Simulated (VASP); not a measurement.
# W (I4/mmm) in VASP: notebook, part 2 of 2

VASP 6.6.1. Earlier steps stand in the parts before.

### 5 Single point, LDA (16.18 Å³/atom)

This run uses another cell than the first one, of 16.18 Å³/atom.

INCAR reads:

```
SYSTEM = W
  ALGO = Fast
  EDIFF = 1E-6
  ENCUT = 520
  GGA = CA
  ISIF = 2
  ISMEAR = 0
  LASPH = .TRUE.
  LCHARG = .FALSE.
  LREAL = .FALSE.
  LWAVE = .FALSE.
  NBANDS = 13
  NELM = 100
  PREC = Accurate
  SIGMA = 0.15
```

KPOINTS reads:

```
k-points
0
G
  22 22 22
  0 0 0
```

POSCAR reads:

```
W
1.0
    0.0000000000      2.2636706785      1.5786839312
    2.2636706785      0.0000000000      1.5786839312
    2.2636706785      2.2636706785      0.0000000000
W
1
Direct
    0.0000000000      0.0000000000      0.0000000000
```

Potentials or basis: VASP PAW LDA potentials, release 64 (W_sv).

Started as:

```console
$ cat potpaw_LDA.64/W_sv/POTCAR > POTCAR
$ mpirun -np 1 vasp_std > vasp.out
```

OUTCAR:

```text
SYSTEM = W
   EDIFF = 1E-6
   ENCUT = 520
   GGA = CA
   ISIF = 2
   ISMEAR = 0
   LASPH = .TRUE.
   LREAL = .FALSE.
   NELM = 100
   PREC = Accurate

 ion  position               nearest neighbor table
   1  0.000  0.000  0.000-

  LATTYP: Found a body centered tetragonal cell.
 ALAT       =     3.2013137743
 C/A-ratio  =     0.9862725384

  Lattice vectors:

 A1 = (   0.0000000000,  -2.2636706785,  -1.5786839312)
 A2 = (   0.0000000000,   2.2636706785,  -1.5786839312)
 A3 = (   2.2636706785,   0.0000000000,   1.5786839312)

Analysis of symmetry for initial positions (statically):
=====================================================================
 Subroutine PRICEL returns:
 Original cell was already a primitive cell.

 Routine SETGRP: Setting up the symmetry group for a
 body centered tetragonal supercell.

 Subroutine GETGRP returns: Found 16 space group operations
 (whereof 16 operations were pure point group operations)
 out of a pool of 16 trial point group operations.

The static configuration has the point symmetry D_4h.

Analysis of symmetry for dynamics (positions and initial velocities):
=====================================================================
 Subroutine PRICEL returns:
 Original cell was already a primitive cell.

 Routine SETGRP: Setting up the symmetry group for a
 body centered tetragonal supercell.

 Subroutine GETGRP returns: Found 16 space group operations
 (whereof 16 operations were pure point group operations)
 out of a pool of 16 trial point group operations.

The dynamic configuration has the point symmetry D_4h.

 Subroutine INISYM returns: Found 16 space group operations
 (whereof 16 operations are pure point group operations),
 and found     1 'primitive' translations

----------------------------------------------------------------------------------------

                                     Primitive cell

  volume of cell :      16.1790

  direct lattice vectors                    reciprocal lattice vectors
[... 115 lines left out ...]
   LRPA    =     F    only Hartree local field effects (RPA)
 non-spin polarized calculation
 RMM-DIIS sequential band-by-band and
 Gauss-broadening in eV      SIGMA  =   0.15
  energy-cutoff  :      520.00
  volume of cell :       16.18
 maximum number of plane-waves:       450
 NGX is ok and might be reduce to    24

 number of electron      14.0000002 magnetization

 Free energy of the ion-electron system (eV)
  ---------------------------------------------------
  ext. energy  EPLUGINS =         0.00000000
  ---------------------------------------------------
  free energy    TOTEN  =       -14.07500823 eV

  energy without entropy =      -14.06834683  energy(sigma->0) =      -14.07167753

 E-fermi :  11.0184     XC(G=0): -13.7153

 val. band max:       11.0183584453   @ k =  -0.4545  -0.0000   0.4545
 cond. band min:      11.0185328857   @ k =   0.1818   0.0000   0.0455
 fundamental gap:      0.0001744404
 Fermi energy:        11.0184283685

 k-point     1 :       0.0000    0.0000    0.0000
  band No.  band energies     occupation
      1     -62.7549      2.00000
      2     -26.5942      2.00000
      3     -26.5942      2.00000
      4     -26.5883      2.00000
      5       1.5863      2.00000
      6       9.6761      2.00000
      7       9.8546      2.00000
      8       9.8546      2.00000
      9      13.0327      0.00000
     10      13.2730      0.00000
     11      25.4664      0.00000
     12      25.4664      0.00000
     13      25.7300      0.00000
[... 354 lines left out ...]
  band No.  band energies     occupation
      1     -62.6287      2.00000
      2     -27.7843      2.00000
      3     -27.0007      2.00000
      4     -26.6203      2.00000
      5       4.9959      2.00000
      6       7.6094      2.00000
      7      11.1036      0.42196
      8      12.9557      0.00000
      9      14.3678      0.00000
     10      16.6807      0.00000
     11      22.0437      0.00000
     12      23.0707      0.00000
     13      27.7624      0.00000

 [... further k-points ...]

------------------------ aborting loop because EDIFF is reached ----------------------------------------

  FORCE on cell =-STRESS in cart. coord.  units (eV):
  Direction    XX          YY          ZZ          XY          YZ          ZX
  --------------------------------------------------------------------------------------
  -------------------------------------------------------------------------------------
  Total       -1.4585231     -1.4585231     -1.0522150      0.0000000      0.0000000     -0.0000000
  in kB     -144.4349251   -144.4349251   -104.1989670      0.0000000      0.0000000     -0.0000000
  external PRESSURE =    -131.0229390 kB  Pullay stress =       0.0000000 kB

 VOLUME and BASIS-vectors are now :
 -----------------------------------------------------------------------------
  energy-cutoff  :      520.00
  volume of cell :       16.18
      direct lattice vectors                 reciprocal lattice vectors
     0.000000000  2.263670679  1.578683931    -0.220880186  0.220880186  0.316719509
     2.263670679  0.000000000  1.578683931     0.220880186 -0.220880186  0.316719509
     2.263670679  2.263670679  0.000000000     0.220880186  0.220880186 -0.316719509

 POSITION                                       TOTAL-FORCE (eV/Angst)
 -----------------------------------------------------------------------------------
      0.00000      0.00000      0.00000         0.000000     -0.000000     -0.000000
 -----------------------------------------------------------------------------------
    total drift:                               -0.000000      0.000000     -0.000000

  FREE ENERGIE OF THE ION-ELECTRON SYSTEM (eV)
  ---------------------------------------------------
  free  energy   TOTEN  =       -14.0750082284 eV

  energy  without entropy=      -14.0683468334  energy(sigma->0) =      -14.07167753
```

Wall time 94 s (1 thread of Intel Xeon Platinum 8488C (Sapphire Rapids), shared host); peak memory 0.27 GiB.

Results:

- Free energy: -14.0750 eV
- Pressure: -13.1 GPa
- Band gap on the k mesh: zero (bands 7 and 8 overlap by 6.17 eV)

Levels at points of the mesh, in eV from the Fermi level:
| k point | band 3 | band 4 | band 5 | band 6 | band 7 | band 8 | band 9 | band 10 | band 11 | band 12 |
| --- | --- | --- | --- | --- | --- | --- | --- | --- | --- | --- |
| (0.00, 0.00, 0.00) | -37.61 | -37.61 | -9.43 | -1.34 | -1.16 | -1.16 | 2.01 | 2.25 | 14.45 | 14.45 |
| (0.50, 0.00, 0.00) | -38.02 | -37.62 | -6.12 | -3.55 | 0.80 | 2.09 | 3.02 | 5.96 | 10.79 | 11.49 |
| (0.50, 0.50, 0.00) | -38.48 | -38.44 | -5.70 | -5.67 | 4.98 | 4.98 | 5.04 | 8.07 | 8.07 | 8.44 |
| (0.50, 0.00, 0.50) | -38.00 | -37.61 | -6.13 | -3.36 | 0.70 | 1.87 | 2.88 | 5.92 | 10.68 | 11.56 |

Caveat: the cell stands under tension; spin-orbit coupling is left out, which moves the levels of the heavy elements.

### 6 Summary

```tsv
cell	further INCAR settings	gap on the mesh (eV)	pressure (GPa)
a = 2.802, b = 2.802, c = 3.250 Å, angles 54.6, 54.6, 70.9°, 1 atom	ALGO = Fast; EDIFF = 1e-06; NBANDS = 13	none	-24.6
a = 2.803, b = 2.803, c = 3.195 Å, angles 55.3, 55.3, 69.5°, 1 atom	ALGO = Fast; EDIFF = 1e-06; NBANDS = 13	none	-24.4
a = 2.746, b = 2.746, c = 3.130 Å, angles 55.3, 55.3, 69.5°, 1 atom	ALGO = Fast; EDIFF = 1e-07; NBANDS = 13	none	-8.4
a = 2.760, b = 2.760, c = 3.201 Å, angles 54.6, 54.6, 70.9°, 1 atom	ALGO = Fast; EDIFF = 1e-06; NBANDS = 13	none	-13.1
```

Alike in all rows: task single point; level LDA; potentials or basis VASP PAW LDA potentials, release 64 (W_sv); no spin polarisation; k mesh 22 × 22 × 22; cutoff (eV) 520; smearing gaussian 0.15 eV.

Caveats: spin-orbit coupling is left out, which moves the levels of the heavy elements; the cell stands under tension (at least some runs); the stress differs along the axes, from -31 to -21 GPa (at least some runs); the stress differs along the axes, from -16 to -5 GPa (at least some runs).

Total energies depend on the potentials used, so only differences within one code and one set of settings carry meaning.
